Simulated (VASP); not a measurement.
# TlBr (Pm-3m) in VASP: further runs, part 2 of 2

VASP 6.6.1. The steps go on from the part before.

### 4 Single point, LDA

This run uses another cell than the first one, of 32.15 Å³/atom.

The input, INCAR:

```
SYSTEM = TlBr
ALGO = Normal
EDIFF = 1E-6
ENCUT = 500
GGA_COMPAT = .False.
ISIF = 2
ISMEAR = -1
LASPH = .True.
LCHARG = .True.
LELF = .True.
LREAL = .False.
LVHAR = .True.
LWAVE = .False.
NBANDS = 17
NELM = 120
PREC = Accurate
SIGMA = 0.05
```

The input, KPOINTS:

```
k-points
0
Gamma
  7 7 7
  0 0 0
```

The input, POSCAR:

```
TlBr
1.0
    4.0063583840      0.0000000000      0.0000000000
    0.0000000000      4.0063583840      0.0000000000
    0.0000000000      0.0000000000      4.0063583840
Tl Br
1 1
Direct
    0.0000000000      0.0000000000      0.0000000000
    0.5000000000      0.5000000000      0.5000000000
```

Run with:

```bash
$ cat potpaw_LDA.64/Tl_d/POTCAR potpaw_LDA.64/Br/POTCAR > POTCAR
$ mpirun -np 1 vasp_std > vasp.out
```

Run time: 15 s. Hardware: 1 thread of Intel Xeon 8259CL, shared host; peak memory 0.16 GiB.

It converged, with:

| Property | Result |
| --- | --- |
| Free energy | -6.4758 eV |
| Pressure | -3.1 GPa |
| Band gap on the k mesh | 2.14 eV |

Levels at points of the mesh, in eV from the valence-band top:
```tsv
k point	band 7	band 8	band 9	band 10	band 11	band 12	band 13	band 14
(0.00, 0.00, 0.00)	-4.55	-1.06	-1.06	-1.06	7.06	7.06	7.18	7.18
```

Caveat: the cell stands under tension; spin-orbit coupling is left out, which moves the levels of the heavy elements; an odd mesh through Γ misses points on the zone boundary, where band edges can lie.

### 5 Single point, LDA

This run uses another cell than the first one, of 32.78 Å³/atom.

The input, INCAR:

```
PREC = Accurate ; ENCUT = 500
EDIFF = 1E-6 ; ISMEAR = -1
SIGMA = 0.05 ; LREAL = False
LASPH = True ; NELM = 120
ALGO = Normal ; ISIF = 2
LWAVE = False ; LCHARG = False
NBANDS = 17 ; GGA_COMPAT = False
```

The input, KPOINTS:

```
regular mesh
0
Gamma
  7 7 7
```

The input, POSCAR:

```
TlBr
1.0
    4.0323744272      0.0000000000      0.0000000000
    0.0000000000      4.0323744272      0.0000000000
    0.0000000000      0.0000000000      4.0323744272
Tl Br
1 1
Direct
    0.0000000000      0.0000000000      0.0000000000
    0.5000000000      0.5000000000      0.5000000000
```

Run with:

```bash
$ cat potpaw_LDA.64/Tl_d/POTCAR potpaw_LDA.64/Br/POTCAR > POTCAR
$ mpirun -np 1 vasp_std > vasp.out
```

It took 15 s on 1 thread of Intel Xeon 8259CL, shared host; peak memory 0.16 GiB.

The run converged. Its results:

```yaml
Free_energy: -6.4507 eV
Pressure: -3.4 GPa
Band_gap_on_the_k_mesh: 2.17 eV
```

Levels at points of the mesh, in eV from the valence-band top:
| k point | band 6 | band 7 | band 8 | band 9 | band 10 | band 11 | band 12 | band 13 | band 14 | band 15 |
| --- | --- | --- | --- | --- | --- | --- | --- | --- | --- | --- |
| (0.00, 0.00, 0.00) | -9.69 | -4.52 | -0.99 | -0.99 | -0.99 | 7.10 | 7.10 | 7.10 | 7.10 | 7.10 |

Caveat: the cell stands under tension; spin-orbit coupling is left out, which moves the levels of the heavy elements; an odd mesh through Γ misses points on the zone boundary, where band edges can lie.

### 6 Single point, LDA

This run uses another cell than the first one, of 33.41 Å³/atom.

The input, INCAR:

```
SYSTEM = TlBr
PREC = Accurate ; ENCUT = 500
EDIFF = 1E-6 ; ISMEAR = -1
SIGMA = 0.05 ; LREAL = .False.
LASPH = .True. ; NELM = 120
ALGO = Normal ; ISIF = 2
LWAVE = .False. ; LCHARG = .False.
NBANDS = 17 ; GGA_COMPAT = .False.
```

The input, KPOINTS:

```
regular mesh
0
Gamma
  7 7 7
  0 0 0
```

The input, POSCAR:

```
TlBr
1.0
    4.0580590332      0.0000000000      0.0000000000
    0.0000000000      4.0580590332      0.0000000000
    0.0000000000      0.0000000000      4.0580590332
Tl Br
1 1
Direct
    0.0000000000      0.0000000000      0.0000000000
    0.5000000000      0.5000000000      0.5000000000
```

Potentials or basis: VASP PAW LDA potentials, release 64 (Tl_d, Br).

Run with:

```bash
$ cat potpaw_LDA.64/Tl_d/POTCAR potpaw_LDA.64/Br/POTCAR > POTCAR
$ mpirun -np 1 vasp_std > vasp.out
```

OUTCAR:

```text
SYSTEM = TlBr
   PREC = Accurate
   ENCUT = 500
   EDIFF = 1E-6
   ISMEAR = -1
   LREAL = .False.
   LASPH = .True.
   NELM = 120
   ISIF = 2

 ion  position               nearest neighbor table
   1  0.000  0.000  0.000-
   2  0.500  0.500  0.500-

  LATTYP: Found a simple cubic cell.
 ALAT       =     4.0580590332

  Lattice vectors:

 A1 = (   4.0580590332,   0.0000000000,   0.0000000000)
 A2 = (   0.0000000000,   4.0580590332,   0.0000000000)
 A3 = (   0.0000000000,   0.0000000000,   4.0580590332)

Analysis of symmetry for initial positions (statically):
=====================================================================
 Subroutine PRICEL returns:
 Original cell was already a primitive cell.

 Routine SETGRP: Setting up the symmetry group for a
 simple cubic supercell.

 Subroutine GETGRP returns: Found 48 space group operations
 (whereof 48 operations were pure point group operations)
 out of a pool of 48 trial point group operations.

The static configuration has the point symmetry O_h .

Analysis of symmetry for dynamics (positions and initial velocities):
=====================================================================
 Subroutine PRICEL returns:
 Original cell was already a primitive cell.

 Routine SETGRP: Setting up the symmetry group for a
 simple cubic supercell.

 Subroutine GETGRP returns: Found 48 space group operations
 (whereof 48 operations were pure point group operations)
 out of a pool of 48 trial point group operations.

The dynamic configuration has the point symmetry O_h .

 Subroutine INISYM returns: Found 48 space group operations
 (whereof 48 operations are pure point group operations),
 and found     1 'primitive' translations

----------------------------------------------------------------------------------------

                                     Primitive cell

  volume of cell :      66.8275

  direct lattice vectors                    reciprocal lattice vectors
     4.058059033  0.000000000  0.000000000     0.246423226  0.000000000  0.000000000
     0.000000000  4.058059033  0.000000000     0.000000000  0.246423226  0.000000000
     0.000000000  0.000000000  4.058059033     0.000000000  0.000000000  0.246423226

  length of vectors
     4.058059033  4.058059033  4.058059033     0.246423226  0.246423226  0.246423226

  position of ions in fractional coordinates (direct lattice)
     0.000000000  0.000000000  0.000000000
     0.500000000  0.500000000  0.500000000

  ion indices of the primitive-cell ions
   primitive index   ion index
                 1           1
                 2           2

----------------------------------------------------------------------------------------

 KPOINTS: regular mesh

Automatic generation of k-mesh.
 Grid dimensions read from file:
 generate k-points for:    7    7    7

 Generating k-lattice:

  Cartesian coordinates                     Fractional coordinates (reciprocal lattice)
     0.035203318  0.000000000  0.000000000     0.142857143  0.000000000  0.000000000
     0.000000000  0.035203318  0.000000000     0.000000000  0.142857143  0.000000000
     0.000000000  0.000000000  0.035203318     0.000000000  0.000000000  0.142857143

  Length of vectors
     0.035203318  0.035203318  0.035203318

  Shift w.r.t. Gamma in fractional coordinates (k-lattice)
     0.000000000  0.000000000  0.000000000

 Subroutine IBZKPT returns following result:
 ===========================================

 Found     20 irreducible k-points:

 Following reciprocal coordinates:
            Coordinates               Weight
  0.000000  0.000000  0.000000      1.000000
  0.142857  0.000000  0.000000      6.000000
  0.285714  0.000000  0.000000      6.000000
  0.428571  0.000000  0.000000      6.000000
  0.142857  0.142857  0.000000     12.000000
  0.285714  0.142857  0.000000     24.000000
[... 12 lines left out ...]
  0.428571  0.428571  0.285714     24.000000
  0.428571  0.428571  0.428571      8.000000
   k-points           NKPTS =     20   k-points in BZ     NKDIM =     20   number of bands    NBANDS=     17
   number of dos      NEDOS =    301   number of ions     NIONS =      2
   total plane-waves  NPLWV =  27000
   dimension x,y,z NGX =    30 NGY =   30 NGZ =   30
   dimension x,y,z NGXF=    60 NGYF=   60 NGZF=   60
   ions per type =               1   1
   NGX,Y,Z   is equivalent  to a cutoff of  12.29, 12.29, 12.29 a.u.
   NGXF,Y,Z  is equivalent  to a cutoff of  24.58, 24.58, 24.58 a.u.
 SYSTEM =  TlBr
   PREC   = accura    normal or accurate (medium, high low for compatibility)
   ISTART =      0    job   : 0-new  1-cont  2-samecut
   ICHARG =      2    charge: 1-file 2-atom 10-const
   ISPIN  =      1    spin polarized calculation?
   LNONCOLLINEAR =      F non collinear calculations
   LSORBIT =      F    spin-orbit coupling
   LASPH  =      T    aspherical Exc in radial PAW
   ENCUT  =  500.0 eV  36.75 Ry    6.06 a.u.   7.40  7.40  7.40*2*pi/ulx,y,z
   NELM   =    120;   NELMIN=  2; NELMDL= -5     # of ELM steps
   EDIFF  = 0.1E-05   stopping-criterion for ELM
   LREAL  =      F    real-space projection
   EDIFFG = 0.1E-04   stopping-criterion for IOM
   NSW    =      0    number of steps for IOM
   IBRION =     -1    ionic relax: 0-MD 1-quasi-New 2-CG
   NFREE  =      0    steps in history (QN), initial steepest desc. (CG)
   ISIF   =      2    stress and relaxation
   ISYM   =      2    0-nonsym 1-usesym 2-fastsym
   POTIM  = 0.5000    time-step for ionic-motion
   TEBEG  =    0.0;   TEEND  =   0.0 temperature during run
   PSTRESS=    0.0 pullay stress
   NELECT =      20.0000    total number of electrons
   NUPDOWN=      -1.0000    fix difference up-down
   EMIN   =  10.00;   EMAX   =-10.00  energy-range for DOS
   EFERMI =   0.00;   METHOD = LEGACY
   ISMEAR =    -1;   SIGMA  =   0.05  broadening in eV -4-tet -1-fermi 0-gaus
   EFERMI_NEDOS =   21; number of points for ismear=-14 and -15
   IALGO  =     38    algorithm
   IMIX   =      4    mixing-type and parameters
     AMIX     =   0.40;   BMIX     =  1.00
     AMIX_MAG =   1.60;   BMIX_MAG =  1.00
  volume/ion in A,a.u.               =      33.41       225.49
  Fermi-wavevector in a.u.,A,eV,Ry     =   1.095048  2.069341 16.315154  1.199130
  Thomas-Fermi vector in A             =   2.231364
   LORBIT       =      0    0 simple, 1 ext, 2 COOP (PROOUT), +10 PAW based schemes
   GGA     = CA    functional components
   LHFCALC =     F    Hartree Fock is set to
   AEXX    =    0.0000 exact exchange contribution
   IVDW    =     0    specifies the selected vdW correction
   LEPSILON=     F    determine dielectric tensor
   LRPA    =     F    only Hartree local field effects (RPA)
 non-spin polarized calculation
  energy-cutoff  :      500.00
  volume of cell :       66.83
 maximum number of plane-waves:      1743
 NGX is ok and might be reduce to    30
   NGX = 15   NGY = 15   NGZ = 15

 number of electron      19.9999997 magnetization

 Free energy of the ion-electron system (eV)
  ---------------------------------------------------
  ext. energy  EPLUGINS =         0.00000000
  ---------------------------------------------------
  free energy    TOTEN  =        -6.42346998 eV

  energy without entropy =       -6.42346998  energy(sigma->0) =       -6.42346998

 E-fermi :   2.4905     XC(G=0):  -9.1183

 val. band max:        1.4525866589   @ k =   0.4286   0.0000   0.0000
 cond. band min:       3.6399234817   @ k =   0.4286   0.0000   0.0000
 fundamental gap:      2.1873368228
 Fermi energy:         2.4904979342

 k-point     1 :       0.0000    0.0000    0.0000
  band No.  band energies     occupation
      1     -11.8237      2.00000
      2      -8.3809      2.00000
      3      -8.3809      2.00000
      4      -8.2304      2.00000
      5      -8.2304      2.00000
      6      -8.2304      2.00000
[... 9 lines left out ...]
     16      12.0674      0.00000
     17      14.8965      0.00000

 k-point     2 :       0.1429    0.0000    0.0000
  band No.  band energies     occupation
      1     -11.7880      2.00000
      2      -8.3793      2.00000
      3      -8.3592      2.00000
      4      -8.2399      2.00000
      5      -8.2399      2.00000
      6      -8.2295      2.00000
[... 9 lines left out ...]
     16      13.1528      0.00000
     17      14.5537      0.00000
[... 341 lines left out ...]
 k-point    20 :       0.4286    0.4286    0.4286
  band No.  band energies     occupation
      1     -11.3939      2.00000
      2      -8.3346      2.00000
      3      -8.3346      2.00000
      4      -8.3186      2.00000
      5      -8.1921      2.00000
      6      -8.1921      2.00000
[... 9 lines left out ...]
     16      13.4911      0.00000
     17      17.4485      0.00000

------------------------ aborting loop because EDIFF is reached ----------------------------------------

  FORCE on cell =-STRESS in cart. coord.  units (eV):
  Direction    XX          YY          ZZ          XY          YZ          ZX
  --------------------------------------------------------------------------------------
  -------------------------------------------------------------------------------------
  Total       -1.5148069     -1.5148069     -1.5148069     -0.0000000      0.0000000     -0.0000000
  in kB      -36.3172354    -36.3172354    -36.3172354     -0.0000000      0.0000000     -0.0000000
  external PRESSURE =     -36.3172354 kB  Pullay stress =       0.0000000 kB

 VOLUME and BASIS-vectors are now :
 -----------------------------------------------------------------------------
  energy-cutoff  :      500.00
  volume of cell :       66.83
      direct lattice vectors                 reciprocal lattice vectors
     4.058059033  0.000000000  0.000000000     0.246423226  0.000000000  0.000000000
     0.000000000  4.058059033  0.000000000     0.000000000  0.246423226  0.000000000
     0.000000000  0.000000000  4.058059033     0.000000000  0.000000000  0.246423226

 POSITION                                       TOTAL-FORCE (eV/Angst)
 -----------------------------------------------------------------------------------
      0.00000      0.00000      0.00000         0.000000      0.000000      0.000000
      2.02903      2.02903      2.02903         0.000000      0.000000      0.000000
 -----------------------------------------------------------------------------------
    total drift:                                0.000000     -0.000000     -0.000000

  FREE ENERGIE OF THE ION-ELECTRON SYSTEM (eV)
  ---------------------------------------------------
  free  energy   TOTEN  =        -6.4234699805 eV

  energy  without entropy=       -6.4234699804  energy(sigma->0) =       -6.42346998
```

stdout:

```text
POSCAR found type information on POSCAR TlBr
 POSCAR found :  2 types and       2 ions
 scaLAPACK will be used
 LDA part: xc-table for (Slater(with rela. corr.)+CA(PZ))
 , standard interpolation
 POSCAR, INCAR and KPOINTS ok, starting setup
 FFT: planning ... GRIDC
 FFT: planning ... GRID_SOFT
 FFT: planning ... GRID
 WAVECAR not read
 entering main loop
```

It took 16 s on 1 thread of Intel Xeon 8259CL, shared host; peak memory 0.16 GiB.

What came out:

```yaml
Free_energy: -6.4235 eV
Pressure: -3.6 GPa
Band_gap_on_the_k_mesh: 2.19 eV
```

Caveat: the cell stands under tension; spin-orbit coupling is left out, which moves the levels of the heavy elements; an odd mesh through Γ misses points on the zone boundary, where band edges can lie. As with any semilocal functional, this LDA gap is likely too small.

### 7 Summary

```tsv
cell	gap on the mesh (eV)	pressure (GPa)
a = 3.953 Å, 2 atoms	2.09	-2.3
a = 3.980 Å, 2 atoms	2.12	-2.7
a = 4.006 Å, 2 atoms	2.14	-3.1
a = 4.032 Å, 2 atoms	2.17	-3.4
a = 4.058 Å, 2 atoms	2.19	-3.6
```

Alike in all rows: task single point; level LDA; potentials or basis VASP PAW LDA potentials, release 64 (Tl_d, Br); no spin polarisation; k mesh 7 × 7 × 7; cutoff (eV) 500; smearing fermi-dirac 0.05 eV.

Caveats: spin-orbit coupling is left out, which moves the levels of the heavy elements; an odd mesh through Γ misses points on the zone boundary, where band edges can lie; the cell stands under tension (at least some runs).

Total energies depend on the potentials used, so only differences within one code and one set of settings carry meaning.
